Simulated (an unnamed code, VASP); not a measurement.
CuSb2 in VASP and in the unnamed code

INCAR

```
  PREC = Accurate
  ENCUT = 520
  EDIFF = 1E-6
  ISMEAR = 0
  SIGMA = 0.05
  LREAL = False
  LASPH = True
  NELM = 80
  ALGO = Normal
  ISIF = 2
  LWAVE = False
  LCHARG = True
  GGA = PE
  LELF = True
  LVHAR = True
  NBANDS = 18
```

The input KPOINTS:

```
regular mesh
0
Gamma
  10 10 8
```

The input POSCAR:

```
CuSb2
1.0
    4.0319689635      0.0000000000      0.0000000000
   -2.0159844818      3.4917875497      0.0000000000
    0.0000000000      0.0000000000      4.9605841529
Cu Sb
1 2
Direct
    0.0049603556      0.0000000000      0.0000000000
    0.3333333333      0.6666666667      0.2588614725
    0.6666666667      0.3333333333      0.7411385275
```

Input for the unnamed code:

```yaml
crystal:
  lattice:
    - [4.0319689635, 0.0, 0.0]
    - [-2.0159844818, 3.4917875497, 0.0]
    - [0.0, 0.0, 4.9605841529]
  atoms:
    - { symbol: Cu, position: [0.0049603556, 0.0, 0.0] }
    - { symbol: Sb, position: [0.3333333333, 0.6666666667, 0.2588614725] }
    - { symbol: Sb, position: [0.6666666667, 0.3333333333, 0.7411385275] }
basis:
  ecutwfc: 420
  ecutrho_ratio: 4
kpoints:
  mp_grid: { grid: [10, 10, 8] }
hamiltonian:
  xc: pbe
scf:
  occupations: { method: gaussian, width: 0.05 }
output:
  forces: true
  stress: true
  eigenvalues: true
  write_density: true
  write_potential: true
  elf: true
  volumetric_format: npy
```

Alike in both runs: task single point; functional PBE; k mesh 10 × 10 × 8; occupations gaussian, width 0.05 eV; no spin polarisation.

|  | VASP | unnamed code |
| --- | --- | --- |
| version | VASP 6.6.1 | unnamed code |
| potentials or method | VASP PAW PBE potentials, release 64 (Cu, Sb), cutoff 520 eV | scalar-relativistic, plane waves, PAW |
| valence electrons in the cell | 21 | 49 |

```tsv
	VASP	unnamed code	unnamed code less VASP
gap on the k mesh at the Fermi level (eV)	none	none	-
pressure (GPa)	-0.1	0.0	+0.05
rms of the force components (eV/Å)	0.052	0.050	-0.0017
```

Atom by atom the forces differ by 0.013 eV/Å (rms over components). A gap of «none» marks a metal or a gap that the smearing closes. The functional is the same, so the differences come from potentials, cutoffs and numerics. VASP's potentials hold 21 valence electrons a cell and the unnamed code's 49, so a difference there can come from the potentials and not from the codes.

Spin-orbit coupling is off throughout.

Run times:

- unnamed code: 24 s of wall time on 2 threads of an Arm Neoverse V2, started by `dft run input.yaml --threads 2 --pin off --max-ram 2662MiB --backend cpu --events-out ev --progress --plain --runs-dir out`.

Each run was timed once on a host shared with other jobs, which can slow it. A time includes anything else that the run computed. The unnamed code was a development build. These times show the scale of the cost.
